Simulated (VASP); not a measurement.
# P (Fm-3m) in VASP: a series of runs

P is run at these levels: PBE; tasks: single point.

All numbers are computed with VASP 6.6.1; they aren't measurements. Logs are shortened: lines on timing, memory, paths and dates and some standing lists are left out, and cuts for length are marked.

### Step 1. The cell of the first run

Symmetry: Fm-3m, No. 225, cubic system. Conventional cell: a = 3.797 Å, b = 3.797 Å, c = 3.797 Å, α = 90.00°, β = 90.00°, γ = 90.00°. P (site symmetry m-3m) has 12 P at 2.69 Å within 3.5 Å.

### Step 2. Single point, PBE (volume scaled by 0.9405)

File INCAR:

```
PREC = Accurate
ENCUT = 520
EDIFF = 1E-7
ISMEAR = -1
SIGMA = 0.05
LREAL = False
LASPH = True
NELM = 100
ALGO = Normal
ISIF = 2
LWAVE = False
LCHARG = False
GGA = PE
NBANDS = 8
```

File KPOINTS:

```
Automatic mesh
0
Gamma
  20 20 20
```

File POSCAR:

```
P
1.0
    0.0000000000      1.8986488380      1.8986488380
    1.8986488380      0.0000000000      1.8986488380
    1.8986488380      1.8986488380      0.0000000000
P
1
Direct
    0.0000000000      0.0000000000      0.0000000000
```

Potentials or basis: VASP PAW PBE potentials, release 64 (P).

Run with:

```bash
cat potpaw_PBE.64/P/POTCAR > POTCAR
mpirun -np 1 vasp_std > vasp.out
```

OUTCAR:

```text
PREC = Accurate
   ENCUT = 520
   EDIFF = 1E-7
   ISMEAR = -1
   LREAL = False
   LASPH = True
   NELM = 100
   ISIF = 2
   GGA = PE

 ion  position               nearest neighbor table
   1  0.000  0.000  0.000-

  LATTYP: Found a face centered cubic cell.
 ALAT       =     3.7972976760

  Lattice vectors:

 A1 = (   0.0000000000,   1.8986488380,   1.8986488380)
 A2 = (   1.8986488380,   0.0000000000,   1.8986488380)
 A3 = (   1.8986488380,   1.8986488380,   0.0000000000)

Analysis of symmetry for initial positions (statically):
=====================================================================
 Subroutine PRICEL returns:
 Original cell was already a primitive cell.

 Routine SETGRP: Setting up the symmetry group for a
 face centered cubic supercell.

 Subroutine GETGRP returns: Found 48 space group operations
 (whereof 48 operations were pure point group operations)
 out of a pool of 48 trial point group operations.

The static configuration has the point symmetry O_h .

Analysis of symmetry for dynamics (positions and initial velocities):
=====================================================================
 Subroutine PRICEL returns:
 Original cell was already a primitive cell.

 Routine SETGRP: Setting up the symmetry group for a
 face centered cubic supercell.

 Subroutine GETGRP returns: Found 48 space group operations
 (whereof 48 operations were pure point group operations)
 out of a pool of 48 trial point group operations.

The dynamic configuration has the point symmetry O_h .

 Subroutine INISYM returns: Found 48 space group operations
 (whereof 48 operations are pure point group operations),
 and found     1 'primitive' translations

----------------------------------------------------------------------------------------

                                     Primitive cell

  volume of cell :      13.6888

  direct lattice vectors                    reciprocal lattice vectors
     0.000000000  1.898648838  1.898648838    -0.263345169  0.263345169  0.263345169
     1.898648838  0.000000000  1.898648838     0.263345169 -0.263345169  0.263345169
     1.898648838  1.898648838  0.000000000     0.263345169  0.263345169 -0.263345169

  length of vectors
     2.685094937  2.685094937  2.685094937     0.456127213  0.456127213  0.456127213

  position of ions in fractional coordinates (direct lattice)
     0.000000000  0.000000000  0.000000000

  ion indices of the primitive-cell ions
   primitive index   ion index
                 1           1

----------------------------------------------------------------------------------------

 KPOINTS: Automatic mesh

Automatic generation of k-mesh.
 Grid dimensions read from file:
 generate k-points for:   20   20   20

 Generating k-lattice:

  Cartesian coordinates                     Fractional coordinates (reciprocal lattice)
    -0.013167258  0.013167258  0.013167258     0.050000000  0.000000000  0.000000000
     0.013167258 -0.013167258  0.013167258     0.000000000  0.050000000  0.000000000
     0.013167258  0.013167258 -0.013167258     0.000000000  0.000000000  0.050000000

  Length of vectors
     0.022806361  0.022806361  0.022806361

  Shift w.r.t. Gamma in fractional coordinates (k-lattice)
     0.000000000  0.000000000  0.000000000

 Subroutine IBZKPT returns following result:
 ===========================================

 Found    256 irreducible k-points:

 Following reciprocal coordinates:
            Coordinates               Weight
  0.000000  0.000000  0.000000      1.000000
  0.050000  0.000000  0.000000      8.000000
  0.100000  0.000000  0.000000      8.000000
  0.150000  0.000000  0.000000      8.000000
  0.200000  0.000000  0.000000      8.000000
  0.250000  0.000000  0.000000      8.000000
[... 16 lines left out ...]
 -0.400000  0.050000  0.000000     24.000000
 -0.350000  0.050000  0.000000     24.000000
 [... further k-points ...]
   k-points           NKPTS =    256   k-points in BZ     NKDIM =    256   number of bands    NBANDS=      8
   number of dos      NEDOS =    301   number of ions     NIONS =      1
   total plane-waves  NPLWV =   8000
   dimension x,y,z NGX =    20 NGY =   20 NGZ =   20
   dimension x,y,z NGXF=    40 NGYF=   40 NGZF=   40
   ions per type =               1
   NGX,Y,Z   is equivalent  to a cutoff of  12.38, 12.38, 12.38 a.u.
   NGXF,Y,Z  is equivalent  to a cutoff of  24.77, 24.77, 24.77 a.u.
 SYSTEM =  unknown system
   PREC   = accura    normal or accurate (medium, high low for compatibility)
   ISTART =      0    job   : 0-new  1-cont  2-samecut
   ICHARG =      2    charge: 1-file 2-atom 10-const
   ISPIN  =      1    spin polarized calculation?
   LNONCOLLINEAR =      F non collinear calculations
   LSORBIT =      F    spin-orbit coupling
   LASPH  =      T    aspherical Exc in radial PAW
   ENCUT  =  520.0 eV  38.22 Ry    6.18 a.u.   4.99  4.99  4.99*2*pi/ulx,y,z
   NELM   =    100;   NELMIN=  2; NELMDL= -5     # of ELM steps
   EDIFF  = 0.1E-06   stopping-criterion for ELM
   LREAL  =      F    real-space projection
   EDIFFG = 0.1E-05   stopping-criterion for IOM
   NSW    =      0    number of steps for IOM
   IBRION =     -1    ionic relax: 0-MD 1-quasi-New 2-CG
   NFREE  =      0    steps in history (QN), initial steepest desc. (CG)
   ISIF   =      2    stress and relaxation
   ISYM   =      2    0-nonsym 1-usesym 2-fastsym
   POTIM  = 0.5000    time-step for ionic-motion
   TEBEG  =    0.0;   TEEND  =   0.0 temperature during run
   PSTRESS=    0.0 pullay stress
   NELECT =       5.0000    total number of electrons
   NUPDOWN=      -1.0000    fix difference up-down
   EMIN   =  10.00;   EMAX   =-10.00  energy-range for DOS
   EFERMI =   0.00;   METHOD = LEGACY
   ISMEAR =    -1;   SIGMA  =   0.05  broadening in eV -4-tet -1-fermi 0-gaus
   EFERMI_NEDOS =   21; number of points for ismear=-14 and -15
   IALGO  =     38    algorithm
   IMIX   =      4    mixing-type and parameters
     AMIX     =   0.40;   BMIX     =  1.00
     AMIX_MAG =   1.60;   BMIX_MAG =  1.00
  volume/ion in A,a.u.               =      13.69        92.38
  Fermi-wavevector in a.u.,A,eV,Ry     =   1.170245  2.211443 18.632821  1.369474
  Thomas-Fermi vector in A             =   2.306706
   LORBIT       =      0    0 simple, 1 ext, 2 COOP (PROOUT), +10 PAW based schemes
   GGA     = PE    functional components
[... 5 lines left out ...]
 non-spin polarized calculation
  energy-cutoff  :      520.00
  volume of cell :       13.69
 maximum number of plane-waves:       380
   NGX =  9   NGY =  9   NGZ =  9

 number of electron       5.0000000 magnetization

 Free energy of the ion-electron system (eV)
  ---------------------------------------------------
  ext. energy  EPLUGINS =         0.00000000
  ---------------------------------------------------
  free energy    TOTEN  =        -4.50434733 eV

  energy without entropy =       -4.49995429  energy(sigma->0) =       -4.50215081

 E-fermi :  10.7100     XC(G=0): -11.7527

 val. band max:       10.6880984009   @ k =   0.3500   0.2500   0.0500
 cond. band min:      10.7249841903   @ k =  -0.4500   0.3500   0.1000
 fundamental gap:      0.0368857894
 Fermi energy:        10.7099862824

 k-point     1 :       0.0000    0.0000    0.0000
  band No.  band energies     occupation
      1      -6.3085      2.00000
      2      18.0337      0.00000
      3      18.0337      0.00000
      4      18.0337      0.00000
      5      22.2306      0.00000
      6      22.2306      0.00000
      7      22.2306      0.00000
      8      28.7598      0.00000

 k-point     2 :       0.0500    0.0000    0.0000
  band No.  band energies     occupation
      1      -6.2352      2.00000
      2      17.3373      0.00000
      3      17.9039      0.00000
      4      17.9039      0.00000
      5      22.3579      0.00000
      6      22.4379      0.00000
      7      22.4379      0.00000
      8      28.5033      0.00000

 k-point     3 :       0.1000    0.0000    0.0000
  band No.  band energies     occupation
      1      -6.0156      2.00000
      2      15.7383      0.00000
      3      17.5871      0.00000
      4      17.5871      0.00000
      5      22.4684      0.00000
      6      22.9509      0.00000
      7      22.9509      0.00000
      8      27.8524      0.00000

 k-point     4 :       0.1500    0.0000    0.0000
  band No.  band energies     occupation
      1      -5.6503      2.00000
      2      13.8055      0.00000
      3      17.2051      0.00000
      4      17.2051      0.00000
      5      22.4181      0.00000
      6      23.4896      0.00000
      7      23.4896      0.00000
      8      27.2879      0.00000

 k-point     5 :       0.2000    0.0000    0.0000
  band No.  band energies     occupation
      1      -5.1409      2.00000
      2      11.7877      0.00000
      3      16.8377      0.00000
      4      16.8377      0.00000
      5      22.2799      0.00000
      6      23.6314      0.00000
      7      23.6314      0.00000
      8      27.3222      0.00000

 k-point     6 :       0.2500    0.0000    0.0000
  band No.  band energies     occupation
      1      -4.4896      2.00000
      2       9.7905      2.00000
      3      16.5225      0.00000
      4      16.5225      0.00000
      5      22.1259      0.00000
      6      23.2433      0.00000
      7      23.2433      0.00000
      8      28.1239      0.00000

 k-point     7 :       0.3000    0.0000    0.0000
  band No.  band energies     occupation
      1      -3.7006      2.00000
      2       7.8662      2.00000
      3      16.2737      0.00000
      4      16.2737      0.00000
      5      21.9958      0.00000
      6      22.6494      0.00000
      7      22.6494      0.00000
      8      28.8500      0.00000

 k-point     8 :       0.3500    0.0000    0.0000
  band No.  band energies     occupation
      1      -2.7819      2.00000
      2       6.0479      2.00000
      3      16.0927      0.00000
      4      16.0927      0.00000
      5      21.9049      0.00000
      6      22.0791      0.00000
      7      22.0791      0.00000
      8      28.1368      0.00000

 k-point     9 :       0.4000    0.0000    0.0000
  band No.  band energies     occupation
      1      -1.7534      2.00000
      2       4.3695      2.00000
      3      15.9736      0.00000
      4      15.9736      0.00000
      5      21.6284      0.00000
      6      21.6284      0.00000
      7      21.8528      0.00000
      8      27.5874      0.00000

 k-point    10 :       0.4500    0.0000    0.0000
  band No.  band energies     occupation
      1      -0.6901      2.00000
      2       2.9135      2.00000
      3      15.9076      0.00000
      4      15.9076      0.00000
      5      21.3426      0.00000
      6      21.3426      0.00000
      7      21.8295      0.00000
      8      27.2405      0.00000
[... 78 lines left out ...]
 k-point    18 :       0.3500    0.0500    0.0000
  band No.  band energies     occupation
      1      -3.0376      2.00000
      2       6.6983      2.00000
      3      15.5194      0.00000
      4      16.0986      0.00000
      5      21.3250      0.00000
      6      22.5317      0.00000
      7      22.9770      0.00000
      8      28.5604      0.00000

 k-point    19 :       0.4000    0.0500    0.0000
  band No.  band energies     occupation
      1      -2.0424      2.00000
      2       4.9700      2.00000
      3      15.4745      0.00000
      4      15.8141      0.00000
      5      21.0093      0.00000
      6      22.3959      0.00000
      7      22.4104      0.00000
      8      28.2974      0.00000

 k-point    20 :       0.4500    0.0500    0.0000
  band No.  band energies     occupation
      1      -0.9737      2.00000
      2       3.4231      2.00000
      3      15.5154      0.00000
      4      15.5641      0.00000
      5      20.8483      0.00000
      6      21.9353      0.00000
      7      22.3417      0.00000
      8      27.9358      0.00000

 k-point    21 :       0.5000    0.0500    0.0000
  band No.  band energies     occupation
      1      -0.0770      2.00000
      2       2.3081      2.00000
      3      15.3547      0.00000
      4      15.6317      0.00000
      5      20.8712      0.00000
      6      21.6271      0.00000
      7      22.3004      0.00000
      8      27.7651      0.00000

 k-point    22 :      -0.4500    0.0500    0.0000
  band No.  band energies     occupation
      1      -0.3137      2.00000
      2       2.5885      2.00000
      3      15.1972      0.00000
      4      15.8105      0.00000
      5      21.0788      0.00000
      6      21.4928      0.00000
      7      22.2763      0.00000
      8      27.8143      0.00000

 k-point    23 :      -0.4000    0.0500    0.0000
  band No.  band energies     occupation
      1      -1.3318      2.00000
      2       3.9121      2.00000
      3      15.1057      0.00000
      4      16.0388      0.00000
      5      21.4576      0.00000
      6      21.5451      0.00000
      7      22.2708      0.00000
      8      28.0773      0.00000

 k-point    24 :      -0.3500    0.0500    0.0000
  band No.  band energies     occupation
      1      -2.3858      2.00000
      2       5.5302      2.00000
      3      15.0934      0.00000
      4      16.3058      0.00000
      5      21.7848      0.00000
      6      21.9812      0.00000
      7      22.2961      0.00000
      8      28.5174      0.00000

 [... further k-points ...]

------------------------ aborting loop because EDIFF is reached ----------------------------------------

  FORCE on cell =-STRESS in cart. coord.  units (eV):
  Direction    XX          YY          ZZ          XY          YZ          ZX
  --------------------------------------------------------------------------------------
  -------------------------------------------------------------------------------------
  Total        0.5099593      0.5099593      0.5099593      0.0000000      0.0000000      0.0000000
  in kB       59.6873313     59.6873313     59.6873313      0.0000000      0.0000000      0.0000000
  external PRESSURE =      59.6873313 kB  Pullay stress =       0.0000000 kB

 VOLUME and BASIS-vectors are now :
 -----------------------------------------------------------------------------
  energy-cutoff  :      520.00
  volume of cell :       13.69
      direct lattice vectors                 reciprocal lattice vectors
     0.000000000  1.898648838  1.898648838    -0.263345169  0.263345169  0.263345169
     1.898648838  0.000000000  1.898648838     0.263345169 -0.263345169  0.263345169
     1.898648838  1.898648838  0.000000000     0.263345169  0.263345169 -0.263345169

 POSITION                                       TOTAL-FORCE (eV/Angst)
 -----------------------------------------------------------------------------------
      0.00000      0.00000      0.00000         0.000000      0.000000      0.000000
 -----------------------------------------------------------------------------------
    total drift:                                0.000000      0.000000     -0.000000

  FREE ENERGIE OF THE ION-ELECTRON SYSTEM (eV)
  ---------------------------------------------------
  free  energy   TOTEN  =        -4.5043473277 eV

  energy  without entropy=       -4.4999542900  energy(sigma->0) =       -4.50215081
```

Wall time 10 s (1 thread of Intel Xeon Platinum 8375C at 2.90GHz (Ice Lake), shared host); peak memory 0.13 GiB.

Results:

```yaml
Free_energy: -4.5043 eV
Pressure: 6.0 GPa
```

Caveat: the cell differs from its parent crystal (volume scaled by 0.9405).

### Step 3. Single point, PBE

This run uses another cell than the first one, of 14.55 Å³/atom, 1.063 times its volume.

File INCAR:

```
SYSTEM = P
ALGO     = Normal         ! electronic algorithm
EDIFF    = 1E-7           ! SCF threshold, eV
ENCUT    = 520            ! plane-wave cutoff, eV
GGA      = PE             ! functional
ISIF     = 2              ! what is computed and relaxed
ISMEAR   = -1             ! smearing method
LASPH    = .TRUE.         ! aspherical terms in the spheres
LCHARG   = .TRUE.         ! write CHGCAR
LELF     = .TRUE.         ! ELF
LREAL    = .FALSE.        ! projectors in reciprocal space
LVHAR    = .TRUE.       
LWAVE    = .FALSE.        ! write WAVECAR
NBANDS   = 8              ! bands
NELM     = 80             ! most SCF steps
PREC     = Accurate       ! precision mode
SIGMA    = 0.05           ! smearing width, eV
```

File KPOINTS:

```
k-points
0
G
  20 20 20
  0 0 0
```

File POSCAR:

```
P
1.0
    0.0000000000      1.9378718222      1.9378718222
    1.9378718222      0.0000000000      1.9378718222
    1.9378718222      1.9378718222      0.0000000000
P
1
Direct
    0.0000000000      0.0000000000      0.0000000000
```

Potentials or basis: VASP PAW PBE potentials, release 64 (P).

Run with:

```bash
cat potpaw_PBE.64/P/POTCAR > POTCAR
mpirun -np 1 vasp_std > vasp.out
```

It took 13 s on 1 thread of Intel Xeon Platinum 8375C at 2.90GHz (Ice Lake), shared host; peak memory 0.13 GiB.

Results (log left out):

- Free energy: -4.5196 eV
- Pressure: -0.1 GPa

Levels at points of the mesh, in eV from the Fermi level:
| k point | band 1 | band 2 | band 3 | band 4 | band 5 | band 6 | band 7 |
| --- | --- | --- | --- | --- | --- | --- | --- |
| (0.00, 0.00, 0.00) | -16.35 | 6.76 | 6.76 | 6.76 | 11.41 | 11.41 | 11.41 |
| (0.50, 0.00, 0.00) | -10.52 | -8.04 | 4.78 | 4.78 | 10.47 | 10.47 | 10.65 |
| (0.50, 0.50, 0.00) | -7.89 | -6.71 | 0.66 | 0.66 | 4.36 | 4.99 | 22.94 |

### Step 4. Single point, PBE (volume scaled by 1.02)

File INCAR:

```
SYSTEM = P
PREC = Accurate
ENCUT = 520
EDIFF = 1E-7
ISMEAR = -1
SIGMA = 0.05
LREAL = .FALSE.
LASPH = .TRUE.
NELM = 60
ALGO = Normal
ISIF = 2
LWAVE = .FALSE.
LCHARG = .TRUE.
GGA = PE
LELF = .TRUE.
LVHAR = .TRUE.
NBANDS = 8
```

File KPOINTS:

```
regular mesh
0
G
  20 20 20
  0 0 0
```

File POSCAR:

```
P
1.0
    0.0000000000      1.9507057844      1.9507057844
    1.9507057844      0.0000000000      1.9507057844
    1.9507057844      1.9507057844      0.0000000000
P
1
Direct
    0.0000000000      0.0000000000      0.0000000000
```

Run with:

```bash
cat potpaw_PBE.64/P/POTCAR > POTCAR
mpirun -np 1 vasp_std > vasp.out
```

Run time: 13 s. Hardware: 1 thread of Intel Xeon Platinum 8375C at 2.90GHz (Ice Lake), shared host; peak memory 0.14 GiB.

The run converged. Its results:

* Free energy: -4.5178 eV
* Pressure: -1.9 GPa

Levels at points of the mesh, in eV from the Fermi level:
```tsv
k point	band 1	band 2	band 3	band 4	band 5
(0.00, 0.00, 0.00)	-16.14	6.58	6.58	6.58	11.37
(0.50, 0.00, 0.00)	-10.45	-7.88	4.66	4.66	10.45
(0.50, 0.50, 0.00)	-7.89	-6.58	0.65	0.65	4.43
```

Caveat: the cell differs from its parent crystal (volume scaled by 1.02).

### Step 5. Single point, PBE (volume scaled by 1.06)

File INCAR:

```
SYSTEM = P
  ALGO = Normal
  EDIFF = 1E-7
  ENCUT = 520
  GGA = PE
  ISIF = 2
  ISMEAR = -1
  LASPH = .True.
  LCHARG = .False.
  LREAL = .False.
  LWAVE = .False.
  NBANDS = 8
  NELM = 60
  PREC = Accurate
  SIGMA = 0.05
```

File KPOINTS:

```
k-points
0
Gamma
  20 20 20
  0 0 0
```

File POSCAR:

```
P
1.0
    0.0000000000      1.9758789581      1.9758789581
    1.9758789581      0.0000000000      1.9758789581
    1.9758789581      1.9758789581      0.0000000000
P
1
Direct
    0.0000000000      0.0000000000      0.0000000000
```

Run with:

```bash
cat potpaw_PBE.64/P/POTCAR > POTCAR
mpirun -np 1 vasp_std > vasp.out
```

Wall time 13 s (1 thread of Intel Xeon Platinum 8375C at 2.90GHz (Ice Lake), shared host); peak memory 0.14 GiB.

Results (log left out):

```yaml
Free_energy: -4.5054 eV
Pressure: -4.9 GPa
```

Levels at points of the mesh, in eV from the Fermi level:
| k point | band 1 | band 2 | band 3 | band 4 | band 5 | band 6 |
| --- | --- | --- | --- | --- | --- | --- |
| (0.00, 0.00, 0.00) | -15.74 | 6.25 | 6.25 | 6.25 | 11.30 | 11.30 |
| (0.50, 0.00, 0.00) | -10.31 | -7.56 | 4.43 | 4.43 | 10.24 | 10.41 |
| (0.50, 0.50, 0.00) | -7.89 | -6.31 | 0.62 | 0.62 | 4.57 | 4.96 |

Caveat: the cell differs from its parent crystal (volume scaled by 1.06).

### Step 6. The runs side by side

```tsv
cell	gap on the mesh (eV)	pressure (GPa)
a = 2.685 Å, angles 60.0°, 1 atom	none	6.0
a = 2.741 Å, angles 60.0°, 1 atom	none	-0.1
a = 2.759 Å, angles 60.0°, 1 atom	none	-1.9
a = 2.794 Å, angles 60.0°, 1 atom	none	-4.9
```

Alike in all rows: task single point; level PBE; potentials or basis VASP PAW PBE potentials, release 64 (P); no spin polarisation; k mesh 20 × 20 × 20; cutoff (eV) 520; smearing fermi-dirac 0.05 eV.

Absolute energies hang on the potentials; compare differences alone.
